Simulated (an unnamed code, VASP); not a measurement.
# Two plane-wave programs on WSe2

```
W Se
1.0
     3.28575    0.00000    0.00000
    -1.64288    2.84555    0.00000
     0.00000    0.00000   32.00000
W Se
1 2
Direct
  0.00000 0.00000 0.50000
  0.33333 0.66667 0.55264
  0.33333 0.66667 0.44736
```

Alike in both runs: functional PBE; dispersion D3(BJ); k mesh 6 × 6 × 1; occupations gaussian, width 0.1 eV; no spin polarisation.

The unnamed code relaxed the structure, and its values are those at the end. VASP's run is a single point on that final structure, the one shown.

```csv
,VASP,unnamed code
version,VASP 6.6.1,unnamed code
potentials or method,"VASP PAW PBE potentials, release 64 (W_sv, Se), cutoff 400 eV","scalar-relativistic, plane waves, PAW"
valence electrons in the cell,26,46
```

```tsv
	VASP	unnamed code	unnamed code less VASP
gap on the k mesh at the Fermi level (eV)	1.65	1.65	-0.001
least direct gap on the mesh (eV)	1.67	1.67	+0.004
rms of the force components (eV/Å)	0.026	0.003	-0.0231
```

VASP's potentials hold 26 valence electrons a cell and the unnamed code's 46, so a difference there can come from the potentials and not from the codes. The unnamed code's warnings: dispersion switch in reach.

Spin-orbit coupling is off throughout.

Run times:

- unnamed code: 39 s of wall time on 1 thread of an AMD EPYC 7R43 (Zen 3), started by `dft run input.yaml --threads 1 --pin off --max-ram 3072MiB --backend cpu --events-out ev --progress --plain --runs-dir out`.

Each time is that of a single run on a host shared with other jobs, which can slow it. The unnamed code's time covers its whole relaxation, of 7 steps. The unnamed code was a development build. These times show the scale of the cost.
